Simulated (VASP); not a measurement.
A run of VASP 6.6.1:

File INCAR:

```
SYSTEM = TiGa36N36Cl4
PREC = Accurate
ENCUT = 520
EDIFF = 1E-6
ISMEAR = 0
SIGMA = 0.03
LREAL = Auto
LASPH = .TRUE.
NELM = 120
ALGO = Normal
ISIF = 2
LWAVE = .FALSE.
LCHARG = .FALSE.
GGA = CA
NBANDS = 388
GGA_COMPAT = .FALSE.
NELMDL = -8
NCORE = 4
```

KPOINTS

```
Automatic mesh
0
G
  1 1 1
  0 0 0
```

POSCAR

```
TiGa36N36Cl4
1.0
    9.5670000000      0.0000000000      0.0000000000
    0.0000000000     10.3700000000      0.0000000000
    0.0000000000      0.0000000000     21.9440950296
Ga N Cl Ti
36 36 4 1
Direct
    0.1666666700      0.0000000000      0.1139258600
    0.0000000000      0.2500000000      0.1558772400
    0.0001813600      0.0064288500      0.2415504800
    0.1678850300      0.2572944800      0.2821260200
    0.1627136600      0.0058880200      0.3689114000
    0.0012717200      0.2698436000      0.3975011300
    0.1666666700      0.5000000000      0.1139258600
    0.0000000000      0.7500000000      0.1558772400
   -0.0001213700      0.5064079800      0.2412736900
    0.1678809400      0.7559699200      0.2818207900
    0.1669677900      0.5034782400      0.3699355600
   -0.0000495200      0.7690769100      0.3973588500
    0.5000000000      0.0000000000      0.1139258600
    0.3333333300      0.2500000000      0.1558772400
    0.3333441300      0.0074743500      0.2406816900
    0.4988144500      0.2573737600      0.2820813700
    0.5039503000      0.0060253500      0.3688651400
    0.3334295400      0.2692251200      0.4054076600
    0.5000000000      0.5000000000      0.1139258600
    0.3333333300      0.7500000000      0.1558772400
    0.3333146800      0.5061129500      0.2412486600
    0.4987538400      0.7559258300      0.2818671900
    0.4997212200      0.5034678700      0.3699520500
    0.3332143700      0.7510819500      0.4067064500
    0.8333333300      0.0000000000      0.1139258600
    0.6666666700      0.2500000000      0.1558772400
    0.6664801300      0.0064343200      0.2415515100
    0.8333393400      0.2568376600      0.2813157400
    0.8333128100      0.0042614900      0.3708486700
    0.6654269400      0.2697951400      0.3974888400
    0.8333333300      0.5000000000      0.1139258600
    0.6666666700      0.7500000000      0.1558772400
    0.6667924100      0.5064235000      0.2412660500
    0.8333180400      0.7566941000      0.2812777600
    0.8333053700      0.5027163300      0.3707353500
    0.6666771800      0.7692636800      0.3974209900
    0.1666666700      0.1885000000      0.1139258600
    0.0000000000      0.4385000000      0.1558772400
    0.0007111300      0.1931972900      0.2429224200
    0.1664446300      0.4447630100      0.2814655600
    0.1690248400      0.1918162000      0.3684695100
    0.0005797200      0.4444271100      0.4073183100
    0.1666666700      0.6885000000      0.1139258600
    0.0000000000      0.9385000000      0.1558772400
    0.0003995300      0.6938867100      0.2428193300
    0.1690611600      0.9442981800      0.2829579500
    0.1673198500      0.6935530800      0.3678675900
    0.0005598800      0.9437440100      0.4071994700
    0.5000000000      0.1885000000      0.1139258600
    0.3333333300      0.4385000000      0.1558772400
    0.3333345500      0.1936797300      0.2424332100
    0.5002151500      0.4448307700      0.2814620700
    0.4977366200      0.1919007000      0.3683294500
    0.3333381200      0.4471454700      0.4062030300
    0.5000000000      0.6885000000      0.1139258600
    0.3333333300      0.9385000000      0.1558772400
    0.3333380500      0.6933198900      0.2423825800
    0.4976152100      0.9442601600      0.2829490100
    0.4992793800      0.6935946000      0.3679975800
    0.3333235200      0.9440954800      0.4157881500
    0.8333333300      0.1885000000      0.1139258600
    0.6666666700      0.4385000000      0.1558772400
    0.6659938700      0.1932026100      0.2429000100
    0.8333270900      0.4444626500      0.2817551600
    0.8333605300      0.1915656000      0.3689472600
    0.6660877500      0.4443756000      0.4073256400
    0.8333333300      0.6885000000      0.1139258600
    0.6666666700      0.9385000000      0.1558772400
    0.6662186300      0.6938946400      0.2428374500
    0.8333289300      0.9444344500      0.2821004000
    0.8332540000      0.6909052100      0.3687580900
    0.6660127000      0.9439442100      0.4072526400
    0.3311690300      0.7138226800      0.5085247900
    0.5344289100      0.9530130100      0.5521666500
    0.3358008700      0.1921166400      0.5060074500
    0.1313727500      0.9566930800      0.5516113600
    0.3332612900      0.9586018200      0.5020420700
```

Potentials or basis: VASP PAW LDA potentials, release 64 (Ga_d, N, Cl, Ti_sv).

Launch:

```bash
$ cat potpaw_LDA.64/Ga_d/POTCAR potpaw_LDA.64/N/POTCAR potpaw_LDA.64/Cl/POTCAR potpaw_LDA.64/Ti_sv/POTCAR > POTCAR
$ mpirun -np 4 vasp_gam > vasp.out
```

Hardware: 4 MPI ranks on AMD EPYC 7R43 64-Core Processor (Zen 3) (shared host).

**Question.** Estimate the wall time of this run.

**Answer.** Wall time 11 min on 4 MPI ranks on AMD EPYC 7R43 64-Core Processor (Zen 3), on a shared host, peak memory 0.45 GiB a rank. Counts: scf iterations 36, k points 1.
